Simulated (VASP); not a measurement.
# CdO5 (P4/mmm) in VASP: a series of runs

CdO5 is run at these levels: PBE; tasks: single point.

All numbers are computed with VASP 6.6.1; they aren't measurements. Logs are shortened: lines on timing, memory, paths and dates and some standing lists are left out, and cuts for length are marked.

## Step 1: The cell of the first run

It takes space group P4/mmm (No. 123, tetragonal). Conventional cell: a = 3.245 Å, b = 3.245 Å, c = 7.950 Å, α = 90.00°, β = 90.00°, γ = 90.00°. Cd (site symmetry 4/mmm) has 4 O at 2.29 Å within 3.0 Å. O (site symmetry 4mm) has 1 O at 1.22 Å within 1.6 Å. Within 1.6 Å of O (site symmetry 4mm) lie 1 O at 1.21 Å. Within 3.0 Å of O (site symmetry 4/mmm) lie 4 Cd at 2.29 Å.

## Step 2: Single point, PBE

Input file INCAR:

```
PREC = Accurate
ENCUT = 600
EDIFF = 1E-6
ISMEAR = 0
SIGMA = 0.1
LREAL = False
LASPH = True
NELM = 120
ALGO = Normal
ISIF = 2
LWAVE = False
LCHARG = True
GGA = PE
LELF = True
LVHAR = True
NBANDS = 30
GGA_COMPAT = False
```

Input file KPOINTS:

```
Automatic mesh
0
Gamma
  6 6 2
```

Input file POSCAR:

```
CdO5
1.0
    3.2453575019      0.0000000000      0.0000000000
    0.0000000000      3.2453575019      0.0000000000
    0.0000000000      0.0000000000      7.9500957392
Cd O
1 5
Direct
    0.0000000000      0.0000000000      0.0000000000
    0.0000000000      0.0000000000      0.5765373818
    0.0000000000      0.0000000000      0.4234626182
    0.5000000000      0.5000000000      0.5763596751
    0.5000000000      0.5000000000      0.4236403249
    0.5000000000      0.5000000000      0.0000000000
```

Potentials or basis: VASP PAW PBE potentials, release 64 (Cd, O).

Run with:

```bash
$ cat potpaw_PBE.64/Cd/POTCAR potpaw_PBE.64/O/POTCAR > POTCAR
$ mpirun -np 1 vasp_std > vasp.out
```

OUTCAR:

```text
PREC = Accurate
   ENCUT = 600
   EDIFF = 1E-6
   ISMEAR = 0
   LREAL = False
   LASPH = True
   NELM = 120
   ISIF = 2
   GGA = PE

 ion  position               nearest neighbor table
   1  0.000  0.000  0.000-   6 2.29   6 2.29   6 2.29   6 2.29
   2  0.000  0.000  0.577-   3 1.22
   3  0.000  0.000  0.423-   2 1.22
   4  0.500  0.500  0.576-   5 1.21
   5  0.500  0.500  0.424-   4 1.21
   6  0.500  0.500  0.000-   1 2.29   1 2.29   1 2.29   1 2.29

  LATTYP: Found a simple tetragonal cell.
 ALAT       =     3.2453575019
 C/A-ratio  =     2.4496825803

  Lattice vectors:

 A1 = (   3.2453575019,   0.0000000000,   0.0000000000)
 A2 = (   0.0000000000,   3.2453575019,   0.0000000000)
 A3 = (   0.0000000000,   0.0000000000,   7.9500957392)

Analysis of symmetry for initial positions (statically):
=====================================================================
 Subroutine PRICEL returns:
 Original cell was already a primitive cell.

 Routine SETGRP: Setting up the symmetry group for a
 simple tetragonal supercell.

 Subroutine GETGRP returns: Found 16 space group operations
 (whereof 16 operations were pure point group operations)
 out of a pool of 16 trial point group operations.

The static configuration has the point symmetry D_4h.

Analysis of symmetry for dynamics (positions and initial velocities):
=====================================================================
 Subroutine PRICEL returns:
 Original cell was already a primitive cell.

 Routine SETGRP: Setting up the symmetry group for a
 simple tetragonal supercell.

 Subroutine GETGRP returns: Found 16 space group operations
 (whereof 16 operations were pure point group operations)
 out of a pool of 16 trial point group operations.

The dynamic configuration has the point symmetry D_4h.

 Subroutine INISYM returns: Found 16 space group operations
 (whereof 16 operations are pure point group operations),
 and found     1 'primitive' translations

----------------------------------------------------------------------------------------

                                     Primitive cell

  volume of cell :      83.7332

  direct lattice vectors                    reciprocal lattice vectors
     3.245357502  0.000000000  0.000000000     0.308132463  0.000000000  0.000000000
     0.000000000  3.245357502  0.000000000     0.000000000  0.308132463  0.000000000
     0.000000000  0.000000000  7.950095739     0.000000000  0.000000000  0.125784649

  length of vectors
     3.245357502  3.245357502  7.950095739     0.308132463  0.308132463  0.125784649

  position of ions in fractional coordinates (direct lattice)
     0.000000000  0.000000000  0.000000000
     0.000000000  0.000000000  0.576537382
     0.000000000  0.000000000  0.423462618
     0.500000000  0.500000000  0.576359675
     0.500000000  0.500000000  0.423640325
     0.500000000  0.500000000  0.000000000

  ion indices of the primitive-cell ions
   primitive index   ion index
                 1           1
                 2           2
                 3           3
                 4           4
                 5           5
                 6           6

----------------------------------------------------------------------------------------

 KPOINTS: Automatic mesh

Automatic generation of k-mesh.
 Grid dimensions read from file:
 generate k-points for:    6    6    2

 Generating k-lattice:

  Cartesian coordinates                     Fractional coordinates (reciprocal lattice)
     0.051355410  0.000000000  0.000000000     0.166666667  0.000000000  0.000000000
     0.000000000  0.051355410  0.000000000     0.000000000  0.166666667  0.000000000
     0.000000000  0.000000000  0.062892324     0.000000000  0.000000000  0.500000000

  Length of vectors
     0.051355410  0.051355410  0.062892324

  Shift w.r.t. Gamma in fractional coordinates (k-lattice)
     0.000000000  0.000000000  0.000000000

 Subroutine IBZKPT returns following result:
 ===========================================

 Found     20 irreducible k-points:

 Following reciprocal coordinates:
            Coordinates               Weight
  0.000000  0.000000  0.000000      1.000000
  0.166667  0.000000  0.000000      4.000000
  0.333333  0.000000  0.000000      4.000000
  0.500000  0.000000  0.000000      2.000000
  0.166667  0.166667  0.000000      4.000000
  0.333333  0.166667  0.000000      8.000000
[... 12 lines left out ...]
  0.500000  0.333333  0.500000      4.000000
  0.500000  0.500000  0.500000      1.000000
   k-points           NKPTS =     20   k-points in BZ     NKDIM =     20   number of bands    NBANDS=     30
   number of dos      NEDOS =    301   number of ions     NIONS =      6
   total plane-waves  NPLWV =  50176
   dimension x,y,z NGX =    28 NGY =   28 NGZ =   64
   dimension x,y,z NGXF=    56 NGYF=   56 NGZF=  128
   ions per type =               1   5
   NGX,Y,Z   is equivalent  to a cutoff of  14.34, 14.34, 13.38 a.u.
   NGXF,Y,Z  is equivalent  to a cutoff of  28.69, 28.69, 26.77 a.u.
 SYSTEM =  unknown system
   PREC   = accura    normal or accurate (medium, high low for compatibility)
   ISTART =      0    job   : 0-new  1-cont  2-samecut
   ICHARG =      2    charge: 1-file 2-atom 10-const
   ISPIN  =      1    spin polarized calculation?
   LNONCOLLINEAR =      F non collinear calculations
   LSORBIT =      F    spin-orbit coupling
   LASPH  =      T    aspherical Exc in radial PAW
   ENCUT  =  600.0 eV  44.10 Ry    6.64 a.u.   6.48  6.48 15.88*2*pi/ulx,y,z
   NELM   =    120;   NELMIN=  2; NELMDL= -5     # of ELM steps
   EDIFF  = 0.1E-05   stopping-criterion for ELM
   LREAL  =      F    real-space projection
   EDIFFG = 0.1E-04   stopping-criterion for IOM
   NSW    =      0    number of steps for IOM
   IBRION =     -1    ionic relax: 0-MD 1-quasi-New 2-CG
   NFREE  =      0    steps in history (QN), initial steepest desc. (CG)
   ISIF   =      2    stress and relaxation
   ISYM   =      2    0-nonsym 1-usesym 2-fastsym
   POTIM  = 0.5000    time-step for ionic-motion
   TEBEG  =    0.0;   TEEND  =   0.0 temperature during run
   PSTRESS=    0.0 pullay stress
   NELECT =      42.0000    total number of electrons
   NUPDOWN=      -1.0000    fix difference up-down
   EMIN   =  10.00;   EMAX   =-10.00  energy-range for DOS
   EFERMI =   0.00;   METHOD = LEGACY
   ISMEAR =     0;   SIGMA  =   0.10  broadening in eV -4-tet -1-fermi 0-gaus
   EFERMI_NEDOS =   21; number of points for ismear=-14 and -15
   IALGO  =     38    algorithm
   IMIX   =      4    mixing-type and parameters
     AMIX     =   0.40;   BMIX     =  1.00
     AMIX_MAG =   1.60;   BMIX_MAG =  1.00
  volume/ion in A,a.u.               =      13.96        94.18
  Fermi-wavevector in a.u.,A,eV,Ry     =   1.300745  2.458051 23.020202  1.691937
  Thomas-Fermi vector in A             =   2.431924
   LORBIT       =      0    0 simple, 1 ext, 2 COOP (PROOUT), +10 PAW based schemes
   GGA     = PE    functional components
   LHFCALC =     F    Hartree Fock is set to
   AEXX    =    0.0000 exact exchange contribution
   IVDW    =     0    specifies the selected vdW correction
   LEPSILON=     F    determine dielectric tensor
   LRPA    =     F    only Hartree local field effects (RPA)
 non-spin polarized calculation
 Gauss-broadening in eV      SIGMA  =   0.10
  energy-cutoff  :      600.00
  volume of cell :       83.73
 maximum number of plane-waves:      2823
 NGX is ok and might be reduce to    28

 number of electron      42.0000008 magnetization

 Free energy of the ion-electron system (eV)
  ---------------------------------------------------
  ext. energy  EPLUGINS =         0.00000000
  ---------------------------------------------------
  free energy    TOTEN  =       -26.45984782 eV

  energy without entropy =      -26.45274779  energy(sigma->0) =      -26.45629781

 E-fermi :   0.2927     XC(G=0):  -9.2181

 val. band max:        0.2909585263   @ k =   0.5000   0.0000   0.0000
 cond. band min:       0.3002574412   @ k =   0.5000   0.0000   0.5000
 fundamental gap:      0.0092989149
 Fermi energy:         0.2927132259

 k-point     1 :       0.0000    0.0000    0.0000
  band No.  band energies     occupation
      1     -27.5194      2.00000
      2     -25.6504      2.00000
      3     -16.4748      2.00000
      4     -15.1864      2.00000
      5     -12.5302      2.00000
      6      -8.2521      2.00000
[... 22 lines left out ...]
     29      11.4655      0.00000
     30      12.0461      0.00000

 k-point     2 :       0.1667    0.0000    0.0000
  band No.  band energies     occupation
      1     -27.3994      2.00000
      2     -25.7790      2.00000
      3     -16.3619      2.00000
      4     -15.0256      2.00000
      5     -12.7255      2.00000
      6      -8.2099      2.00000
[... 22 lines left out ...]
     29      11.2226      0.00000
     30      12.4993      0.00000

 k-point     3 :       0.3333    0.0000    0.0000
  band No.  band energies     occupation
      1     -27.0680      2.00000
      2     -26.1283      2.00000
      3     -16.1213      2.00000
      4     -14.5747      2.00000
      5     -13.2465      2.00000
      6      -8.1283      2.00000
[... 22 lines left out ...]
     29      11.2248      0.00000
     30      12.7317      0.00000

 k-point     4 :       0.5000    0.0000    0.0000
  band No.  band energies     occupation
      1     -26.6478      2.00000
      2     -26.5579      2.00000
      3     -15.9922      2.00000
      4     -13.9600      2.00000
      5     -13.8967      2.00000
      6      -8.0552      2.00000
[... 484 lines left out ...]
     29      10.4437      0.00000
     30      11.3490      0.00000

 k-point    19 :       0.5000    0.3333    0.5000
  band No.  band energies     occupation
      1     -26.5845      2.00000
      2     -26.4937      2.00000
      3     -16.0831      2.00000
      4     -13.8302      2.00000
      5     -13.7634      2.00000
      6      -9.1829      2.00000
[... 22 lines left out ...]
     29      10.3435      0.00000
     30      10.6666      0.00000

 k-point    20 :       0.5000    0.5000    0.5000
  band No.  band energies     occupation
      1     -26.5632      2.00000
      2     -26.4720      2.00000
      3     -16.1124      2.00000
      4     -13.7849      2.00000
      5     -13.7181      2.00000
      6      -9.4804      2.00000
[... 22 lines left out ...]
     29       9.9421      0.00000
     30      10.7589      0.00000

------------------------ aborting loop because EDIFF is reached ----------------------------------------

  FORCE on cell =-STRESS in cart. coord.  units (eV):
  Direction    XX          YY          ZZ          XY          YZ          ZX
  --------------------------------------------------------------------------------------
  -------------------------------------------------------------------------------------
  Total        0.0316770      0.0316770      2.9458040      0.0000000     -0.0000000     -0.0000000
  in kB        0.6061173      0.6061173     56.3659697      0.0000000     -0.0000000     -0.0000000
  external PRESSURE =      19.1927348 kB  Pullay stress =       0.0000000 kB

 VOLUME and BASIS-vectors are now :
 -----------------------------------------------------------------------------
  energy-cutoff  :      600.00
  volume of cell :       83.73
      direct lattice vectors                 reciprocal lattice vectors
     3.245357502  0.000000000  0.000000000     0.308132463  0.000000000  0.000000000
     0.000000000  3.245357502  0.000000000     0.000000000  0.308132463  0.000000000
     0.000000000  0.000000000  7.950095739     0.000000000  0.000000000  0.125784649

 POSITION                                       TOTAL-FORCE (eV/Angst)
 -----------------------------------------------------------------------------------
      0.00000      0.00000      0.00000         0.000000      0.000000     -0.000000
      0.00000      0.00000      4.58353         0.000000     -0.000000      1.200190
      0.00000      0.00000      3.36657        -0.000000     -0.000000     -1.200190
      1.62268      1.62268      4.58211         0.000000     -0.000000      1.206671
      1.62268      1.62268      3.36798         0.000000      0.000000     -1.206671
      1.62268      1.62268      0.00000         0.000000      0.000000     -0.000000
 -----------------------------------------------------------------------------------
    total drift:                                0.000000      0.000000      0.000000

  FREE ENERGIE OF THE ION-ELECTRON SYSTEM (eV)
  ---------------------------------------------------
  free  energy   TOTEN  =       -26.4598478222 eV

  energy  without entropy=      -26.4527477935  energy(sigma->0) =      -26.45629781
```

Run time: 84 s. Hardware: 1 thread of Intel Xeon 8481C, shared host; peak memory 0.23 GiB.

What came out:

| Property | Result |
| --- | --- |
| Free energy | -26.4598 eV |
| Pressure | 1.9 GPa |
| Largest force | 1.207 eV/Å |
| Band gap on the k mesh | 0.01 eV |

Forces in eV/Å, atoms in the order of the input:
```
Cd   0.000  0.000  0.000
O    0.000  0.000  1.200
O    0.000  0.000 -1.200
O    0.000  0.000  1.207
O    0.000  0.000 -1.207
O    0.000  0.000  0.000
```

Stress tensor (GPa, compression positive):
```
0.06 0.00 0.00
0.00 0.06 0.00
0.00 0.00 5.64
```

Caveat: the standard files for N, O and F lose accuracy on very short bonds; the stress differs along the axes, from 0 to 6 GPa; forces of over 1 eV/Å act on the atoms, so gaps and moduli don't describe the material at rest.

(Part 1 of 2 ends here.)
